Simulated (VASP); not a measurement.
# Al16NiO24 (a cell with a defect) in VASP: further runs

Runs on Al16NiO24 (a cell with a defect). Level: PBE. Tasks: single point.

Program: VASP 6.6.1. These are calculated values, not measurements. Logs are shortened: lines on timing, memory, paths and dates and some standing lists are left out, and cuts for length are marked.

### Step 1. The cell of the first run

The cell holds a defect, 41 atoms: a = 5.181 Å, b = 10.361 Å, c = 10.361 Å, α = 55.29°, β = 55.29°, γ = 55.29°.

### Step 2. Single point, PBE

INCAR

```
SYSTEM = Al16NiO24
PREC     = Accurate       ! precision mode
ENCUT    = 520            ! plane-wave cutoff, eV
EDIFF    = 1E-6           ! SCF threshold, eV
ISMEAR   = -1             ! smearing method
SIGMA    = 0.01           ! smearing width, eV
LREAL    = Auto         
LASPH    = .True.         ! aspherical terms in the spheres
NELM     = 120            ! most SCF steps
ALGO     = Normal         ! electronic algorithm
ISIF     = 2              ! what is computed and relaxed
LWAVE    = .False.        ! write WAVECAR
LCHARG   = .False.        ! write CHGCAR
GGA      = PE             ! functional
NBANDS   = 127            ! bands
GGA_COMPAT= .False.
```

KPOINTS

```
regular mesh
0
Gamma
  1 1 1
  0 0 0
```

POSCAR

```
Al16NiO24
1.0
    2.4039417600      1.3879164200      4.3742070900
   -4.8078835200      2.7758328500      8.7484141900
    0.0000000000     -5.5516656900      8.7484141900
Al O Ni
16 24 1
Direct
    0.6430583105      0.3224083363      0.3271815957
    0.8484298701      0.4321431637      0.4268830419
    0.1526199066      0.0783578399      0.0728249795
    0.3782607475      0.1636763461      0.1912425099
    0.6494707052      0.3250737552      0.8095733272
    0.8308621332      0.4289480330      0.9127019748
    0.1425503184      0.0751192623      0.5778682692
    0.3512854663      0.1753713040      0.6788352368
    0.6488023026      0.8251474755      0.3245821954
    0.8521874099      0.9268953550      0.4278424903
    0.1444679982      0.5914745318      0.0723588135
    0.3498653763      0.6796782773      0.1798840647
    0.6434541771      0.8272950770      0.8218772030
    0.8450017234      0.9315416881      0.9240004842
    0.1425521262      0.5758510991      0.5714477440
    0.3456705676      0.6824797022      0.6707533633
    0.4445359271      0.0197973763      0.3863476368
    0.9409674293      0.1252193185      0.2801406155
    0.0535349043      0.3687495308      0.2475948860
    0.7542498809      0.2197151370      0.0335123366
    0.2468168237      0.2843775778      0.4682212312
    0.5335973880      0.4850096793      0.1224292698
    0.4442189864      0.0201530614      0.8794453103
    0.9491248407      0.1267089432      0.7737675570
    0.0352068506      0.3787721169      0.7133464931
    0.7423355326      0.2162415920      0.5408966168
    0.2744482764      0.2790437137      0.9145572266
    0.5463026577      0.4841558168      0.6158308588
    0.4407468960      0.5259665419      0.3778525538
    0.9373212551      0.6349406542      0.2747542399
    0.0532544868      0.8759679113      0.2255530772
    0.7421440624      0.7221044539      0.0368934669
    0.2502918046      0.7879639566      0.4632667895
    0.5545125374      0.9827384181      0.1207620698
    0.4431773869      0.5381785180      0.8676015543
    0.9375332938      0.6347933396      0.7672762187
    0.0515140482      0.8735610491      0.7259483684
    0.7486136978      0.7189266786      0.5311111474
    0.2420758378      0.7907363396      0.9643968560
    0.5532410472      0.9775089678      0.6220082459
    1.0925092716      0.3992180037      0.0459100062
```

Potentials or basis: VASP PAW PBE potentials, release 64 (Al, O, Ni).

Command:

```console
$ cat potpaw_PBE.64/Al/POTCAR potpaw_PBE.64/O/POTCAR potpaw_PBE.64/Ni/POTCAR > POTCAR
$ mpirun -np 1 vasp_gam > vasp.out
```

OUTCAR:

```text
SYSTEM = Al16NiO24
   PREC = Accurate
   ENCUT = 520
   EDIFF = 1E-6
   ISMEAR = -1
   LREAL = Auto
   LASPH = .True.
   NELM = 120
   ISIF = 2
   GGA = PE

 ion  position               nearest neighbor table
   1  0.643  0.322  0.327-  21 1.83  18 1.87  22 1.97  29 1.98  19 2.04  26 2.06  41 2.51   2 2.73
                             8 2.81  12 2.85   4 2.93  10 3.23   2 3.24
   2  0.848  0.432  0.427-  28 1.82  19 1.83  21 1.86  30 1.90  29 2.00  26 2.09   1 2.73  15 2.82
                            11 2.85   7 2.86   5 3.11   9 3.21   1 3.24
   3  0.153  0.078  0.073-  20 1.85  23 1.88  31 1.92  34 1.96  27 1.96  18 1.99   4 2.77  14 2.78
                            10 2.85   6 2.85  41 3.02   4 3.16   8 3.23  12 3.26
   4  0.378  0.164  0.191-  17 1.79  20 1.84  34 1.93  19 1.98  18 2.09  41 2.16  27 2.66   9 2.70
                             3 2.77   1 2.93   5 3.04   7 3.15   3 3.16  10 3.35
   5  0.649  0.325  0.810-  27 1.80  24 1.83  28 1.87  25 1.91  35 2.11  20 2.18  41 2.55   6 2.61
                             8 2.80  16 2.85   4 3.04   2 3.11  14 3.20   6 3.35
   6  0.831  0.429  0.913-  35 1.85  27 1.91  20 1.94  25 1.94  36 1.96  22 2.01  41 2.24   5 2.61
                            15 2.76  11 2.81   3 2.85  13 3.30   5 3.35
   7  0.143  0.075  0.578-  26 1.84  17 1.86  37 1.89  24 1.93  40 1.97  21 2.03   8 2.67  14 2.77
                            10 2.84   2 2.86   4 3.15  16 3.23   8 3.24
   8  0.351  0.175  0.679-  26 1.82  25 1.87  23 1.89  24 1.96  40 1.97  21 2.04   7 2.67  13 2.78
                             5 2.80   1 2.81   3 3.23   7 3.24  15 3.26
   9  0.649  0.825  0.325-  30 1.82  33 1.84  34 1.92  17 1.97  31 1.98  38 2.00  10 2.68   4 2.70
[... 25 lines left out ...]
  27  0.274  0.279  0.915-   5 1.80  41 1.85   6 1.91   3 1.96   4 2.66
  28  0.546  0.484  0.616-   2 1.82   5 1.87  15 1.96  16 1.96
  29  0.441  0.526  0.378-  15 1.85  12 1.87   1 1.98   2 2.00
  30  0.937  0.635  0.275-   9 1.82   2 1.90  11 1.93  12 1.99
  31  0.053  0.876  0.226-  12 1.85   3 1.92  10 1.98   9 1.98
  32  0.742  0.722  0.037-  12 1.83  11 1.85  14 2.02  13 2.08
  33  0.250  0.788  0.463-  10 1.83   9 1.84  16 1.99  15 2.07
  34  0.555  0.983  0.121-  14 1.88   9 1.92   4 1.93   3 1.96
  35  0.443  0.538  0.868-   6 1.85  16 1.87  11 1.96   5 2.11  41 2.22
  36  0.938  0.635  0.767-  13 1.86  15 1.96   6 1.96  16 1.98
  37  0.052  0.874  0.726-  16 1.85   7 1.89  14 1.97  13 1.98
  38  0.749  0.719  0.531-  15 1.83  16 1.85   9 2.00  10 2.03
  39  0.242  0.791  0.964-  14 1.84  13 1.85  11 1.92  12 2.09
  40  0.553  0.978  0.622-  10 1.86  13 1.88   8 1.97   7 1.97
  41  0.093  0.399  0.046-  19 1.83  27 1.85   4 2.16  35 2.22   6 2.24  22 2.25  11 2.33   1 2.51
                             5 2.55   3 3.02

  LATTYP: Found a base centered monoclinic cell.
 ALAT       =    14.1357249055
 B/A-ratio  =     0.6802457681
 C/A-ratio  =     0.3664920511
 COS(beta)  =    -0.1016821385

  Lattice vectors:

 A1 = (   7.2118252800,  -1.3879164300,  -4.3742071000)
 A2 = (   2.4039417600,   6.9395821100,  -4.3742071000)
 A3 = (   2.4039417600,   1.3879164200,   4.3742070900)

Analysis of symmetry for initial positions (statically):
=====================================================================
 Subroutine PRICEL returns:
 Original cell was already a primitive cell.

 Routine SETGRP: Setting up the symmetry group for a
 base centered monoclinic supercell.

 Subroutine GETGRP returns: Found  1 space group operations
 (whereof  1 operations were pure point group operations)
 out of a pool of  4 trial point group operations.

The static configuration has the point symmetry C_1 .

Analysis of symmetry for dynamics (positions and initial velocities):
=====================================================================
 Subroutine PRICEL returns:
 Original cell was already a primitive cell.

 Routine SETGRP: Setting up the symmetry group for a
 base centered monoclinic supercell.

 Subroutine GETGRP returns: Found  1 space group operations
 (whereof  1 operations were pure point group operations)
 out of a pool of  4 trial point group operations.

The dynamic configuration has the point symmetry C_1 .

 Subroutine INISYM returns: Found  1 space group operations
 (whereof  1 operations are pure point group operations),
 and found     1 'primitive' translations

----------------------------------------------------------------------------------------

                                     Primitive cell

  volume of cell :     350.2659

  direct lattice vectors                    reciprocal lattice vectors
     2.403941760  1.387916420  4.374207090     0.207991728  0.120084080  0.076204287
    -4.807883520  2.775832850  8.748414190    -0.103995864  0.060042040  0.038102144
[... 93 lines left out ...]

 KPOINTS: regular mesh

Automatic generation of k-mesh.
 Grid dimensions read from file:
 generate k-points for:    1    1    1

 Generating k-lattice:

  Cartesian coordinates                     Fractional coordinates (reciprocal lattice)
     0.207991728  0.120084080  0.076204287     1.000000000  0.000000000  0.000000000
    -0.103995864  0.060042040  0.038102144    -0.000000000  1.000000000  0.000000000
    -0.000000000 -0.120084080  0.038102144     0.000000000  0.000000000  1.000000000

  Length of vectors
     0.251967932  0.125983966  0.125983966

  Shift w.r.t. Gamma in fractional coordinates (k-lattice)
     0.000000000  0.000000000  0.000000000

 Subroutine IBZKPT returns following result:
 ===========================================

 Found      1 irreducible k-points:

 Following reciprocal coordinates:
            Coordinates               Weight
  0.000000  0.000000  0.000000      1.000000
   k-points           NKPTS =      1   k-points in BZ     NKDIM =      1   number of bands    NBANDS=    127
   number of dos      NEDOS =    301   number of ions     NIONS =     41
   total plane-waves  NPLWV = 256000
   dimension x,y,z NGX =    40 NGY =   80 NGZ =   80
   dimension x,y,z NGXF=    80 NGYF=  160 NGZF=  160
   ions per type =              16  24   1
   NGX,Y,Z   is equivalent  to a cutoff of  12.84, 12.84, 12.84 a.u.
   NGXF,Y,Z  is equivalent  to a cutoff of  25.67, 25.67, 25.67 a.u.
 SYSTEM =  Al16NiO24
   PREC   = accura    normal or accurate (medium, high low for compatibility)
   ISTART =      0    job   : 0-new  1-cont  2-samecut
   ICHARG =      2    charge: 1-file 2-atom 10-const
   ISPIN  =      1    spin polarized calculation?
   LNONCOLLINEAR =      F non collinear calculations
   LSORBIT =      F    spin-orbit coupling
   LASPH  =      T    aspherical Exc in radial PAW
   ENCUT  =  520.0 eV  38.22 Ry    6.18 a.u.   9.63 19.27 19.27*2*pi/ulx,y,z
   NELM   =    120;   NELMIN=  2; NELMDL= -5     # of ELM steps
   EDIFF  = 0.1E-05   stopping-criterion for ELM
   LREAL  =      T    real-space projection
   EDIFFG = 0.1E-04   stopping-criterion for IOM
   NSW    =      0    number of steps for IOM
   IBRION =     -1    ionic relax: 0-MD 1-quasi-New 2-CG
   NFREE  =      0    steps in history (QN), initial steepest desc. (CG)
   ISIF   =      2    stress and relaxation
   ISYM   =      2    0-nonsym 1-usesym 2-fastsym
   POTIM  = 0.5000    time-step for ionic-motion
   TEBEG  =    0.0;   TEEND  =   0.0 temperature during run
   PSTRESS=    0.0 pullay stress
   NELECT =     202.0000    total number of electrons
   NUPDOWN=      -1.0000    fix difference up-down
   EMIN   =  10.00;   EMAX   =-10.00  energy-range for DOS
   EFERMI =   0.00;   METHOD = LEGACY
   ISMEAR =    -1;   SIGMA  =   0.01  broadening in eV -4-tet -1-fermi 0-gaus
   EFERMI_NEDOS =   21; number of points for ismear=-14 and -15
   IALGO  =     38    algorithm
   IMIX   =      4    mixing-type and parameters
     AMIX     =   0.40;   BMIX     =  1.00
     AMIX_MAG =   1.60;   BMIX_MAG =  1.00
  volume/ion in A,a.u.               =       8.54        57.65
  Fermi-wavevector in a.u.,A,eV,Ry     =   1.362676  2.575085 25.264474  1.856886
  Thomas-Fermi vector in A             =   2.489145
   LORBIT       =      0    0 simple, 1 ext, 2 COOP (PROOUT), +10 PAW based schemes
   GGA     = PE    functional components
   LHFCALC =     F    Hartree Fock is set to
   AEXX    =    0.0000 exact exchange contribution
   IVDW    =     0    specifies the selected vdW correction
   LEPSILON=     F    determine dielectric tensor
   LRPA    =     F    only Hartree local field effects (RPA)
 non-spin polarized calculation
  energy-cutoff  :      520.00
  volume of cell :      350.27
 maximum number of plane-waves:      4692
 NGX is ok and might be reduce to    40

 number of electron     202.0000009 magnetization

 Free energy of the ion-electron system (eV)
  ---------------------------------------------------
  ext. energy  EPLUGINS =         0.00000000
  ---------------------------------------------------
  free energy    TOTEN  =      -295.63649727 eV

  energy without entropy =     -295.63649727  energy(sigma->0) =     -295.63649727

 E-fermi :  10.0991     XC(G=0): -11.7495

 val. band max:        9.7941058499   @ k =   0.0000   0.0000   0.0000
 cond. band min:      11.8664625640   @ k =   0.0000   0.0000   0.0000
 fundamental gap:      2.0723567141
 Fermi energy:        10.0991432366

 k-point     1 :       0.0000    0.0000    0.0000
  band No.  band energies     occupation
      1     -12.9484      2.00000
      2     -11.9742      2.00000
      3     -11.9428      2.00000
      4     -11.8342      2.00000
      5     -11.7677      2.00000
      6     -11.6323      2.00000
[... 105 lines left out ...]
    112      15.7158      0.00000
    113      15.8694      0.00000
 [bands above 113 left out]

------------------------ aborting loop because EDIFF is reached ----------------------------------------

  FORCE on cell =-STRESS in cart. coord.  units (eV):
  Direction    XX          YY          ZZ          XY          YZ          ZX
  --------------------------------------------------------------------------------------
  -------------------------------------------------------------------------------------
  Total       20.0300159     23.9366327     20.6356707     -5.9436397     -3.3068693      2.0249955
  in kB       91.6207910    109.4903388     94.3911618    -27.1872463    -15.1261978      9.2626833
  external PRESSURE =      98.5007639 kB  Pullay stress =       0.0000000 kB

 VOLUME and BASIS-vectors are now :
 -----------------------------------------------------------------------------
  energy-cutoff  :      520.00
  volume of cell :      350.27
      direct lattice vectors                 reciprocal lattice vectors
     2.403941760  1.387916420  4.374207090     0.207991728  0.120084080  0.076204287
    -4.807883520  2.775832850  8.748414190    -0.103995864  0.060042040  0.038102144
     0.000000000 -5.551665690  8.748414190    -0.000000000 -0.120084080  0.038102144

 POSITION                                       TOTAL-FORCE (eV/Angst)
 -----------------------------------------------------------------------------------
     -0.00423     -0.02894      8.49575        -0.012273     -0.010489     -0.006455
     -0.03812      0.00720     11.22632         0.010314      0.004273      0.011130
     -0.00985      0.02503      1.99020        -0.002910      0.004617     -0.010444
      0.12238     -0.08238      4.75957         0.034310     -0.018017      0.003508
     -0.00163     -2.69072     12.76728         0.008310      0.003853      0.011351
     -0.06499     -2.72316     15.37167        -0.019406     -0.002329     -0.025054
[... 33 lines left out ...]
     -3.36979      0.02807     16.41323         0.004466      0.001422      0.002170
     -1.69701      0.98168      4.29882        -0.053724      0.038789     -0.001787
 -----------------------------------------------------------------------------------
    total drift:                                0.014273      0.003707      0.008574

  FREE ENERGIE OF THE ION-ELECTRON SYSTEM (eV)
  ---------------------------------------------------
  free  energy   TOTEN  =      -295.6364972708 eV

  energy  without entropy=     -295.6364972708  energy(sigma->0) =     -295.63649727
```

Run time: 4.3 min. Hardware: 1 thread of Intel Xeon 8481C, shared host; peak memory 0.53 GiB.

What came out:

* Free energy: -295.6365 eV
* Pressure: 9.9 GPa
* Largest force: 0.066 eV/Å
* Band gap on the k mesh: 2.07 eV

Forces on the atoms (eV/Å):
```
Al  -0.012 -0.010 -0.006
Al   0.010  0.004  0.011
Al  -0.003  0.005 -0.010
Al   0.034 -0.018  0.004
Al   0.008  0.004  0.011
Al  -0.019 -0.002 -0.025
Al   0.002 -0.001 -0.012
Al  -0.008 -0.003  0.009
Al  -0.004  0.002 -0.005
Al   0.004 -0.006  0.003
Al  -0.005  0.014 -0.002
Al   0.000  0.004  0.011
Al  -0.005 -0.009 -0.009
Al  -0.002  0.000  0.013
Al   0.000 -0.007 -0.014
Al   0.006 -0.001  0.014
O   -0.003  0.013  0.003
O    0.007 -0.010 -0.003
O    0.000 -0.033  0.046
O    0.008  0.000  0.005
O   -0.010  0.008 -0.003
O    0.005 -0.005  0.008
O   -0.003 -0.004 -0.006
O    0.002  0.000  0.002
O   -0.002  0.016 -0.002
O   -0.005  0.000  0.003
O    0.035  0.007 -0.034
O   -0.002 -0.002  0.002
O    0.003  0.007 -0.008
O    0.010 -0.008 -0.006
O   -0.005  0.008  0.004
O   -0.001 -0.016 -0.006
O   -0.008  0.005 -0.010
O    0.012 -0.005  0.003
O   -0.003  0.000  0.003
O    0.001 -0.005 -0.005
O   -0.003  0.008  0.000
O    0.004 -0.005  0.004
O    0.002  0.008  0.006
O    0.004  0.001  0.002
Ni  -0.054  0.039 -0.002
```

Stress tensor (GPa, compression positive):
```
 9.16 -2.72  0.93
-2.72 10.95 -1.51
 0.93 -1.51  9.44
```

Caveat: the k points lie up to 1.22 Å⁻¹ apart; the run has no spin polarisation. Spin polarisation is off, so any magnetic state and its effect on volume and gap are missing.

[end of part 1 of 2]
